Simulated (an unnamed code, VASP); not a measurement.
# Two plane-wave programs on ZrO2

```
Zr O
1.0
     0.00000    2.53500    2.53500
     2.53500    0.00000    2.53500
     2.53500    2.53500    0.00000
Zr O
1 2
Direct
  0.00000 0.00000 0.00000
  0.25000 0.25000 0.25000
  0.75000 0.75000 0.75000
```

Alike in both runs: task single point; functional PBE; k mesh 12 × 12 × 12; occupations gaussian, width 0.05 eV; no spin polarisation.

|  | VASP | unnamed code |
| --- | --- | --- |
| version | VASP 6.6.1 | unnamed code |
| potentials or method | VASP PAW PBE potentials, release 64 (Zr_sv, O) | scalar-relativistic, plane waves, PAW |
| plane-wave cutoff (eV) | 600 | 420 |
| valence electrons in the cell | 24 | 24 |

The unnamed code gave:

```
gap on the k mesh at the Fermi level (eV) : 3.39
least direct gap on the mesh (eV)         : 3.84
pressure (GPa)                            : 6.8
```

Question: Which values does VASP return?

Answer: gap on the k mesh at the Fermi level (eV): 3.39; least direct gap on the mesh (eV): 3.84; pressure (GPa): 6.9.

The functional is the same, so the differences come from potentials, cutoffs and numerics.

Run times:

- unnamed code: 4.2 s of wall time on 4 threads of an Intel Xeon Platinum 8259CL (Skylake/Cascade Lake), started by `dft run input.yaml --threads 4 --pin off --max-ram 9216MiB --backend cpu --events-out ev --progress --plain --runs-dir out`.

Each run was timed once on a shared host, so it is rough. A time includes anything else that the run computed. The unnamed code was a development build.
